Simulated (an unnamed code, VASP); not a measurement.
**Two plane-wave programs on Ta2C**

```xyz
6
Lattice="-1.5477 -2.6806 0.0000 1.5477 -2.6806 0.0000 0.0000 0.0000 12.8422" Properties=species:S:1:pos:R:3 pbc="T T T"
Ta    0.0000   -3.5741    8.6260
Ta    0.0000   -3.5741    3.7050
Ta    0.0000   -1.7871    1.2161
Ta    0.0000   -1.7871    6.1372
C    -1.5477   -2.6806    7.3816
C    -1.5477   -2.6806    2.4605
```

Alike in both runs: task single point; functional PBEsol; k mesh 17 × 17 × 5; occupations gaussian, width 0.15 eV; no spin polarisation.

```csv
,VASP,unnamed code
version,VASP 6.6.1,unnamed code
potentials or method,"VASP PAW PBE potentials, release 64 (Ta_pv, C)","scalar-relativistic, plane waves, PAW"
plane-wave cutoff (eV),520,420
valence electrons in the cell,52,60
```

|  | VASP | unnamed code | unnamed code less VASP |
| --- | --- | --- | --- |
| gap on the k mesh at the Fermi level (eV) | none | none | - |
| pressure (GPa) | -4.8 | -5.2 | -0.36 |
| traceless stress, the component that is largest in VASP (GPa) | 0.72 | 0.74 | +0.028 |
| rms of the force components (eV/Å) | 0.307 | 0.325 | +0.0183 |

VASP's potentials were made for PBE, not for PBEsol. Atom by atom the forces differ by 0.020 eV/Å (rms over components). A gap of «none» marks a metal or a gap that the smearing closes. VASP's potentials hold 52 valence electrons a cell and the unnamed code's 60, so a difference there can come from the potentials and not from the codes.

Neither program's run includes spin-orbit coupling.

How long it took:

- unnamed code: 16 s of wall time on 2 threads of an Intel Xeon Platinum 8259CL (Skylake/Cascade Lake), started by `dft run input.yaml --threads 2 --pin off --max-ram 5120MiB --backend cpu --events-out ev --progress --plain --runs-dir out`.

Each time is that of a single run on a host shared with other jobs, which can slow it. A run may also have computed things that aren't shown. The unnamed code was a development build. These times show the scale of the cost.
